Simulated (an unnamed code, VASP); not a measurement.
## Two plane-wave programs on Zn3F

```
Zn F
1.0
     4.07901    0.00000    0.00000
     0.00000    4.07901    0.00000
     0.00000    0.00000    3.66301
Zn F
3 1
Direct
  0.00000 0.00000 0.50000
  0.00000 0.50000 0.50000
  0.50000 0.00000 0.50000
  0.50000 0.50000 0.00000
```

Alike in both runs: task single point; functional PBE; k mesh 4 × 4 × 6; occupations gaussian, width 0.1 eV; collinear spin.

|  | VASP | unnamed code |
| --- | --- | --- |
| version | VASP 6.6.1 | unnamed code |
| potentials or method | VASP PAW PBE potentials, release 64 (Zn, F) | scalar-relativistic, plane waves, PAW |
| plane-wave cutoff (eV) | 520 | 420 |
| valence electrons in the cell | 43 | 43 |

```tsv
	VASP	unnamed code	unnamed code less VASP
gap on the k mesh at the Fermi level (eV)	none	none	-
net moment per atom (μB)	0.00	0.00	0.000
```

A gap of «none» marks a metal or a gap that the smearing closes. The unnamed code's warnings: seeded moment not kept.

The k mesh is coarse, so the values compare programs but aren't converged.

Run times:

|  | VASP | unnamed code |
| --- | --- | --- |
| wall time | not given | 11 s |
| run on | 1 core | 1 thread |
| processor | Intel Xeon 6975P-C (Granite Rapids) | Arm Neoverse V1 |
| launch command | `mpirun -np 1 vasp_std > vasp.out` | `dft run input.yaml --threads 1 --pin off --max-ram 2560MiB --backend cpu --events-out ev --progress --plain --runs-dir out` |

Each time is that of a single run on a host shared with other jobs, which can slow it. A time includes anything else that the run computed. The unnamed code was a development build.
